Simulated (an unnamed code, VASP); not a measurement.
CdF2: VASP beside the unnamed code

INCAR

```
SYSTEM = CdF2
PREC = Accurate
ENCUT = 600
EDIFF = 1E-6
ISMEAR = 0
SIGMA = 0.1
LREAL = .False.
LASPH = .True.
NELM = 60
ALGO = Normal
ISIF = 3
LWAVE = .False.
LCHARG = .False.
GGA = PE
IBRION = 2
NSW = 90
EDIFFG = -0.04
```

Contents of KPOINTS:

```
Automatic mesh
0
Gamma
  4 4 4
  0 0 0
```

POSCAR

```
CdF2
1.0
    4.0836437200      0.0000000000      0.0000000000
    0.0000000000      4.0836437200      0.0000000000
    0.0000000000      0.0000000000      5.7751443400
Cd F
1 2
Direct
    0.0000000000      0.0000000000      0.0000000000
    0.5000000000      0.0000000000      0.2500000000
    0.0000000000      0.5000000000      0.7500000000
```

Input for the unnamed code:

```yaml
crystal:
  lattice:
    - [4.08364372, 0.0, 0.0]
    - [0.0, 4.08364372, 0.0]
    - [0.0, 0.0, 5.77514434]
  atoms:
    - { symbol: Cd, position: [0.0, 0.0, 0.0] }
    - { symbol: F, position: [0.5, 0.0, 0.25] }
    - { symbol: F, position: [0.0, 0.5, 0.75] }
basis:
  ecutwfc: 420
kpoints:
  mp_grid: { grid: [4, 4, 4] }
hamiltonian:
  xc: pbe
scf:
  occupations: { method: gaussian, width: 0.1 }
  lower_state_search: "off"
output:
  forces: true
  stress: true
  eigenvalues: true
relax:
  adjacent_minimum: "off"
  f_tol: 0.04
  max_steps: 70
  cell: { stress_tol: 0.4 }
```

Change from the starting cell: ordered vacancies on the cation sites of zinc blende (P-4m2, No. 115).

Alike in both runs: task relaxation of cell and atoms; functional PBE; k mesh 4 × 4 × 4; occupations gaussian, width 0.1 eV; no spin polarisation.

|  | VASP | unnamed code |
| --- | --- | --- |
| version | VASP 6.6.1 | unnamed code |
| potentials or method | VASP PAW PBE potentials, release 64 (Cd, F), cutoff 600 eV | scalar-relativistic, plane waves, PAW |
| valence electrons in the cell | 26 | 34 |

|  | VASP | unnamed code | unnamed code less VASP |
| --- | --- | --- | --- |
| gap on the k mesh at the Fermi level, each at its own relaxed structure (eV) | 2.52 | 3.57 | +1.048 |
| relaxed volume (Å³/atom) | 15.65 | 27.51 | +11.861 |
| relaxed cell length with the largest relative difference (Å) | 3.796 | 5.560 | +1.7640 |

One of these differences is far larger than is usual between the two programs; its cause wasn't traced. VASP's potentials hold 26 valence electrons a cell and the unnamed code's 34, so a difference there can come from the potentials and not from the codes.

Noted on VASP's run: the volume moved by over 15 %.

How long it took:

- unnamed code: 39 s of wall time on 1 thread of an Arm Neoverse N1, started by `dft run input.yaml --threads 1 --pin off --max-ram 2560MiB --backend cpu --events-out ev --progress --plain --runs-dir out`.

Each time is that of a single run on a host shared with other jobs, which can slow it. The unnamed code's time covers its whole relaxation, of 6 steps. The unnamed code was a development build. These times show the scale of the cost.
